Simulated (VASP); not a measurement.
Write the native input for VASP 6.6.1 that does the following.

| Item | Value |
| --- | --- |
| Task | relaxation of cell and atoms |
| Functional | PBE |
| Potentials or basis | VASP PAW PBE potentials, release 64 (Ba_sv, Al) |
| Cutoff | 500 eV |
| k mesh | 4 × 4 × 4 |
| Occupations | gaussian, width 0.1 eV |
| Spin | no spin polarisation |
| Dipole correction | no |
| Further INCAR settings | ALGO = Normal; EDIFF = 1e-07; IBRION = 2; EDIFFG = -0.04; NSW = 90; ISIF = 3 |

The structure of Ba2Al lies in POSCAR:

```
Ba2Al
1.0
    0.0000000000      3.5363673868      3.5363673868
    3.5363673868      0.0000000000      3.5363673868
    3.5363673868      3.5363673868      0.0000000000
Ba Al
2 1
Direct
    0.2500000000      0.2500000000      0.2500000000
    0.7500000000      0.7500000000      0.7500000000
    0.0000000000      0.0000000000      0.0000000000
```

One way to write it, as run:

INCAR

```
SYSTEM = Ba2Al
ALGO     = Normal         ! electronic algorithm
EDIFF    = 1E-7           ! SCF threshold, eV
EDIFFG   = -0.04          ! ionic threshold
ENCUT    = 500            ! plane-wave cutoff, eV
GGA      = PE             ! functional
GGA_COMPAT= .False.      
IBRION   = 2              ! ionic algorithm
ISIF     = 3              ! what is computed and relaxed
ISMEAR   = 0              ! smearing method
LASPH    = .True.         ! aspherical terms in the spheres
LCHARG   = .False.        ! write CHGCAR
LREAL    = .False.        ! projectors in reciprocal space
LWAVE    = .False.        ! write WAVECAR
NELM     = 120            ! most SCF steps
NELMIN   = 4            
NSW      = 90             ! ionic steps
PREC     = Accurate       ! precision mode
SIGMA    = 0.1            ! smearing width, eV
```

KPOINTS

```
k-points
0
Gamma
  4 4 4
  0 0 0
```

Potentials or basis: VASP PAW PBE potentials, release 64 (Ba_sv, Al).

Command:

```bash
$ cat potpaw_PBE.64/Ba_sv/POTCAR potpaw_PBE.64/Al/POTCAR > POTCAR
$ mpirun -np 1 vasp_std > vasp.out
```

It gave:

* Relaxed volume: 48.58 Å³/atom
* Relaxed cell: a = 5.907 Å, b = 5.907 Å, c = 5.907 Å, α = 60.00°, β = 60.00°, γ = 60.00°
* Space group after relaxing (to 0.1 Å): Fm-3m (No. 225)
* Energy gained by relaxing: 771.2 meV/atom
* Ionic steps: 4
* Pressure after relaxing: 0.0 GPa
* Band gap on the k mesh: zero (an odd number of electrons rules out a gap without spin polarisation)

Caveat: the k points lie up to 0.33 Å⁻¹ apart in the final cell, too coarse for converged energies and pressures of a metal; the volume moved by over 15 % at a fixed basis, so the end points are rough; spin-orbit coupling is left out, which moves the levels of the heavy elements.

Wall time 48 s on 1 thread of Intel Xeon 8481C, with other jobs on the host, peak memory 0.21 GiB.
